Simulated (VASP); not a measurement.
# Pt (Fm-3m) in VASP: further runs, part 2 of 2

VASP 6.6.1. The steps go on from the part before.

**5. Single point, BLYP, collinear spin (18.62 Å³/atom)**

File INCAR:

```
SYSTEM = Pt
AGGAC = 1.0 ; AGGAX = 1.0
ALDAC = 0.0 ; ALDAX = 1.0
ALGO = Normal ; EDIFF = 1E-6
ENCUT = 520 ; GGA = B5
ISIF = 2 ; ISMEAR = -1
ISPIN = 2 ; LASPH = .TRUE.
LCHARG = .FALSE. ; LMAXMIX = 4
LORBIT = 11 ; LREAL = .FALSE.
LWAVE = .FALSE. ; MAGMOM = 1
NBANDS = 15 ; NELM = 150
PREC = Accurate ; SIGMA = 0.05
```

File KPOINTS:

```
k-points
0
G
  22 22 22
  0 0 0
```

File POSCAR:

```
Pt
1.0
    0.0000000000      2.1035225498      2.1035225498
    2.1035225498      0.0000000000      2.1035225498
    2.1035225498      2.1035225498      0.0000000000
Pt
1
Direct
    0.0000000000      0.0000000000      0.0000000000
```

Potentials or basis: VASP PAW PBE potentials, release 64 (Pt).

On the command line:

```bash
$ cat potpaw_PBE.64/Pt/POTCAR > POTCAR
$ mpirun -np 1 vasp_std > vasp.out
```

OUTCAR:

```text
SYSTEM = Pt
   EDIFF = 1E-6
   ENCUT = 520
   GGA = B5
   ISIF = 2
   ISMEAR = -1
   ISPIN = 2
   LASPH = .TRUE.
   LORBIT = 11
   LREAL = .FALSE.
   NELM = 150
   PREC = Accurate

 ion  position               nearest neighbor table
   1  0.000  0.000  0.000-

  LATTYP: Found a face centered cubic cell.
 ALAT       =     4.2070450996

  Lattice vectors:

 A1 = (   0.0000000000,   2.1035225498,   2.1035225498)
 A2 = (   2.1035225498,   0.0000000000,   2.1035225498)
 A3 = (   2.1035225498,   2.1035225498,   0.0000000000)

Analysis of symmetry for initial positions (statically):
=====================================================================
 Subroutine PRICEL returns:
 Original cell was already a primitive cell.

 Routine SETGRP: Setting up the symmetry group for a
 face centered cubic supercell.

 Subroutine GETGRP returns: Found 48 space group operations
 (whereof 48 operations were pure point group operations)
 out of a pool of 48 trial point group operations.

The static configuration has the point symmetry O_h .

Analysis of symmetry for dynamics (positions and initial velocities):
=====================================================================
 Subroutine PRICEL returns:
 Original cell was already a primitive cell.

 Routine SETGRP: Setting up the symmetry group for a
 face centered cubic supercell.

 Subroutine GETGRP returns: Found 48 space group operations
 (whereof 48 operations were pure point group operations)
 out of a pool of 48 trial point group operations.

The dynamic configuration has the point symmetry O_h .

Analysis of structural, dynamic, and magnetic symmetry:
=====================================================================
 Subroutine PRICEL returns:
 Original cell was already a primitive cell.

 Routine SETGRP: Setting up the symmetry group for a
 face centered cubic supercell.

 Subroutine GETGRP returns: Found 48 space group operations
 (whereof 48 operations were pure point group operations)
 out of a pool of 48 trial point group operations.

The overall configuration has the point symmetry O_h .

 Subroutine INISYM returns: Found 48 space group operations
 (whereof 48 operations are pure point group operations),
 and found     1 'primitive' translations

----------------------------------------------------------------------------------------

                                     Primitive cell

  volume of cell :      18.6154

  direct lattice vectors                    reciprocal lattice vectors
     0.000000000  2.103522550  2.103522550    -0.237696525  0.237696525  0.237696525
     2.103522550  0.000000000  2.103522550     0.237696525 -0.237696525  0.237696525
     2.103522550  2.103522550  0.000000000     0.237696525  0.237696525 -0.237696525

  length of vectors
     2.974830119  2.974830119  2.974830119     0.411702458  0.411702458  0.411702458

  position of ions in fractional coordinates (direct lattice)
     0.000000000  0.000000000  0.000000000

  ion indices of the primitive-cell ions
   primitive index   ion index
                 1           1

----------------------------------------------------------------------------------------

 KPOINTS: k-points

Automatic generation of k-mesh.
 Grid dimensions read from file:
 generate k-points for:   22   22   22

 Generating k-lattice:
[... 72 lines left out ...]
   PSTRESS=    0.0 pullay stress
   NELECT =      10.0000    total number of electrons
   NUPDOWN=      -1.0000    fix difference up-down
   EMIN   =  10.00;   EMAX   =-10.00  energy-range for DOS
   EFERMI =   0.00;   METHOD = LEGACY
   ISMEAR =    -1;   SIGMA  =   0.05  broadening in eV -4-tet -1-fermi 0-gaus
   EFERMI_NEDOS =   21; number of points for ismear=-14 and -15
   IALGO  =     38    algorithm
   IMIX   =      4    mixing-type and parameters
     AMIX     =   0.40;   BMIX     =  1.00
     AMIX_MAG =   1.60;   BMIX_MAG =  1.00
  volume/ion in A,a.u.               =      18.62       125.62
  Fermi-wavevector in a.u.,A,eV,Ry     =   1.330815  2.514876 24.096848  1.771068
  Thomas-Fermi vector in A             =   2.459873
   LORBIT       =     11    0 simple, 1 ext, 2 COOP (PROOUT), +10 PAW based schemes
   GGA     = B5    functional components
   LHFCALC =     F    Hartree Fock is set to
   AEXX    =    0.0000 exact exchange contribution
   IVDW    =     0    specifies the selected vdW correction
   LEPSILON=     F    determine dielectric tensor
   LRPA    =     F    only Hartree local field effects (RPA)
 spin polarized calculation
  energy-cutoff  :      520.00
  volume of cell :       18.62
 maximum number of plane-waves:       531
 NGX is ok and might be reduce to    24

 number of electron      10.0000000 magnetization       1.0000000

 number of electron       9.9999999 magnetization       0.0031111

 number of electron       9.9999999 magnetization      -0.0014061

 Free energy of the ion-electron system (eV)
  ---------------------------------------------------
  ext. energy  EPLUGINS =         0.00000000
  ---------------------------------------------------
  free energy    TOTEN  =        -4.90402346 eV

  energy without entropy =       -4.88336410  energy(sigma->0) =       -4.89369378

 E-fermi :   8.1917     XC(G=0): -11.5970

 val. band max:        8.1916704420   @ k =  -0.3636   0.3636   0.1364
 cond. band min:       8.1920158337   @ k =  -0.3636   0.4091   0.0455
 fundamental gap:      0.0003453917
 Fermi energy:         8.1916816746

 spin component 1

 k-point     1 :       0.0000    0.0000    0.0000
  band No.  band energies     occupation
      1       0.2683      1.00000
      2       5.5082      1.00000
      3       5.5082      1.00000
      4       5.5082      1.00000
      5       7.0226      1.00000
      6       7.0226      1.00000
      7      23.4906      0.00000
      8      27.1087      0.00000
      9      27.1087      0.00000
     10      27.1087      0.00000
     11      32.2422      0.00000
     12      36.3674      0.00000
     13      36.3674      0.00000
     14      36.3674      0.00000
[... 403 lines left out ...]
      4       7.7255      0.99991
      5       8.1387      0.74265
      6       9.1151      0.00000
      7      12.8951      0.00000
      8      23.1322      0.00000
      9      25.3015      0.00000
     10      25.7339      0.00000
     11      33.3664      0.00000
     12      33.5065      0.00000
     13      34.7001      0.00000
     14      39.2170      0.00000
     15      39.4796      0.00000

 [... further k-points ...]

 spin component 2

 k-point     1 :       0.0000    0.0000    0.0000
  band No.  band energies     occupation
      1       0.2682      1.00000
      2       5.5074      1.00000
      3       5.5074      1.00000
      4       5.5074      1.00000
      5       7.0218      1.00000
      6       7.0218      1.00000
      7      23.4904      0.00000
      8      27.1086      0.00000
      9      27.1086      0.00000
     10      27.1086      0.00000
     11      32.2422      0.00000
     12      36.3672      0.00000
     13      36.3672      0.00000
     14      36.3672      0.00000
[... 403 lines left out ...]
      4       7.7248      0.99991
      5       8.1378      0.74609
      6       9.1147      0.00000
      7      12.8944      0.00000
      8      23.1322      0.00000
      9      25.3013      0.00000
     10      25.7337      0.00000
     11      33.3663      0.00000
     12      33.5064      0.00000
     13      34.6999      0.00000
     14      39.2166      0.00000
     15      39.4792      0.00000

 [... further k-points ...]

------------------------ aborting loop because EDIFF is reached ----------------------------------------

  FORCE on cell =-STRESS in cart. coord.  units (eV):
  Direction    XX          YY          ZZ          XY          YZ          ZX
  --------------------------------------------------------------------------------------
  -------------------------------------------------------------------------------------
  Total       -1.8331106     -1.8331106     -1.8331106      0.0000000     -0.0000000      0.0000000
  in kB     -157.7712073   -157.7712073   -157.7712073      0.0000000     -0.0000000      0.0000000
  external PRESSURE =    -157.7712073 kB  Pullay stress =       0.0000000 kB

 VOLUME and BASIS-vectors are now :
 -----------------------------------------------------------------------------
  energy-cutoff  :      520.00
  volume of cell :       18.62
      direct lattice vectors                 reciprocal lattice vectors
     0.000000000  2.103522550  2.103522550    -0.237696525  0.237696525  0.237696525
     2.103522550  0.000000000  2.103522550     0.237696525 -0.237696525  0.237696525
     2.103522550  2.103522550  0.000000000     0.237696525  0.237696525 -0.237696525

 POSITION                                       TOTAL-FORCE (eV/Angst)
 -----------------------------------------------------------------------------------
      0.00000      0.00000      0.00000         0.000000      0.000000      0.000000
 -----------------------------------------------------------------------------------
    total drift:                               -0.000000     -0.000000     -0.000000

  FREE ENERGIE OF THE ION-ELECTRON SYSTEM (eV)
  ---------------------------------------------------
  free  energy   TOTEN  =        -4.9040234576 eV

  energy  without entropy=       -4.8833641024  energy(sigma->0) =       -4.89369378

 total charge

# of ion       s       p       d       tot
------------------------------------------
    1        0.551   0.370   8.000   8.922

 magnetization (x)

# of ion       s       p       d       tot
------------------------------------------
    1        0.000   0.000  -0.001  -0.001
```

Run time: 70 s. Hardware: 1 thread of Intel Xeon 6975P-C (Granite Rapids), shared host; peak memory 0.26 GiB.

What came out:

```yaml
Free_energy: -4.9040 eV
Pressure: -15.8 GPa
Band_gap_on_the_k_mesh: zero (filled and empty bands overlap)
Net_moment: 0.00 μB per cell
Valence_electrons_inside_the_program's_atomic_spheres: Pt 8.92
```

Caveat: the cell stands under tension; the PAW data sets were made with another functional, which shifts forces and pressure a little; spin-orbit coupling is left out, which moves the levels of the heavy elements.

**6. Single point, BLYP, collinear spin (16.62 Å³/atom)**

This run uses another cell than the first one, of 16.62 Å³/atom.

File INCAR:

```
  PREC = Accurate
  ENCUT = 570
  EDIFF = 1E-6
  ISMEAR = -1
  SIGMA = 0.05
  LREAL = F
  LASPH = T
  NELM = 200
  ALGO = Normal
  ISIF = 2
  LWAVE = F
  LCHARG = F
  ISPIN = 2
  MAGMOM = 1
  LORBIT = 11
  LMAXMIX = 4
  GGA = B5
  ALDAX = 1.0
  AGGAX = 1.0
  AGGAC = 1.0
  ALDAC = 0.0
  NBANDS = 19
  GGA_COMPAT = F
```

File KPOINTS:

```
regular mesh
0
Gamma
  22 22 22
```

File POSCAR:

```
Pt
1.0
    0.0000000000      2.0255415881      2.0255415881
    2.0255415881      0.0000000000      2.0255415881
    2.0255415881      2.0255415881      0.0000000000
Pt
1
Direct
    0.0000000000      0.0000000000      0.0000000000
```

Potentials or basis: VASP PAW PBE potentials, release 64 (Pt_sv_GW).

On the command line:

```bash
$ cat potpaw_PBE.64/Pt_sv_GW/POTCAR > POTCAR
$ mpirun -np 1 vasp_std > vasp.out
```

OUTCAR:

```text
PREC = Accurate
   ENCUT = 570
   EDIFF = 1E-6
   ISMEAR = -1
   LREAL = F
   LASPH = T
   NELM = 200
   ISIF = 2
   ISPIN = 2
   LORBIT = 11
   GGA = B5

 ion  position               nearest neighbor table
   1  0.000  0.000  0.000-

  LATTYP: Found a face centered cubic cell.
 ALAT       =     4.0510831762

  Lattice vectors:

 A1 = (   0.0000000000,   2.0255415881,   2.0255415881)
 A2 = (   2.0255415881,   0.0000000000,   2.0255415881)
 A3 = (   2.0255415881,   2.0255415881,   0.0000000000)
[... 1264 lines left out ...]
  -------------------------------------------------------------------------------------
  Total       -0.0207307     -0.0207307     -0.0207307      0.0000000      0.0000000     -0.0000000
  in kB       -1.9983505     -1.9983505     -1.9983505      0.0000000      0.0000000     -0.0000000
  external PRESSURE =      -1.9983505 kB  Pullay stress =       0.0000000 kB

 VOLUME and BASIS-vectors are now :
 -----------------------------------------------------------------------------
  energy-cutoff  :      570.00
  volume of cell :       16.62
      direct lattice vectors                 reciprocal lattice vectors
     0.000000000  2.025541588  2.025541588    -0.246847561  0.246847561  0.246847561
     2.025541588  0.000000000  2.025541588     0.246847561 -0.246847561  0.246847561
     2.025541588  2.025541588  0.000000000     0.246847561  0.246847561 -0.246847561

 POSITION                                       TOTAL-FORCE (eV/Angst)
 -----------------------------------------------------------------------------------
      0.00000      0.00000      0.00000         0.000000      0.000000      0.000000
 -----------------------------------------------------------------------------------
    total drift:                                0.000000      0.000000      0.000000

  FREE ENERGIE OF THE ION-ELECTRON SYSTEM (eV)
  ---------------------------------------------------
  free  energy   TOTEN  =        -5.0601838863 eV

  energy  without entropy=       -5.0428322479  energy(sigma->0) =       -5.05150807

 total charge

# of ion       s       p       d       f       tot
--------------------------------------------------
    1        4.468   6.068   7.520   0.016  18.072

 magnetization (x)

# of ion       s       p       d       f       tot
--------------------------------------------------
    1       -0.000  -0.000   0.003   0.000   0.003
```

Wall time 3.3 min (1 thread of Intel Xeon Platinum 8259CL at 2.50GHz (Skylake/Cascade Lake), shared host); peak memory 0.29 GiB.

Results:

```
Free energy            : -5.0602 eV
Pressure               : -0.2 GPa
Band gap on the k mesh : zero (filled and empty bands overlap)
Net moment             : 0.00 μB per cell
```

Caveat: the PAW data sets were made with another functional, which shifts forces and pressure a little; spin-orbit coupling is left out, which moves the levels of the heavy elements.

**7. Overview**

```tsv
potentials or basis	cell	cutoff (eV)	gap on the mesh (eV)	pressure (GPa)	moment (μB)
VASP PAW PBE potentials, release 64 (Pt)	a = 2.975 Å, angles 60.0°, 1 atom	520	none	-15.8	0.00
VASP PAW PBE potentials, release 64 (Pt)	a = 2.902 Å, angles 60.0°, 1 atom	520	none	-6.2	0.00
VASP PAW PBE potentials, release 64 (Pt)	a = 2.939 Å, angles 60.0°, 1 atom	520	none	-11.6	0.00
VASP PAW PBE potentials, release 64 (Pt_sv_GW)	a = 2.865 Å, angles 60.0°, 1 atom	570	none	-0.2	0.00
```

Alike in all rows: task single point; level BLYP; spin collinear; k mesh 22 × 22 × 22; smearing fermi-dirac 0.05 eV.

Caveats: the PAW data sets were made with another functional, which shifts forces and pressure a little; spin-orbit coupling is left out, which moves the levels of the heavy elements; the cell stands under tension (at least some runs).

Total energies depend on the potentials used, so only differences within one code and one set of settings carry meaning.
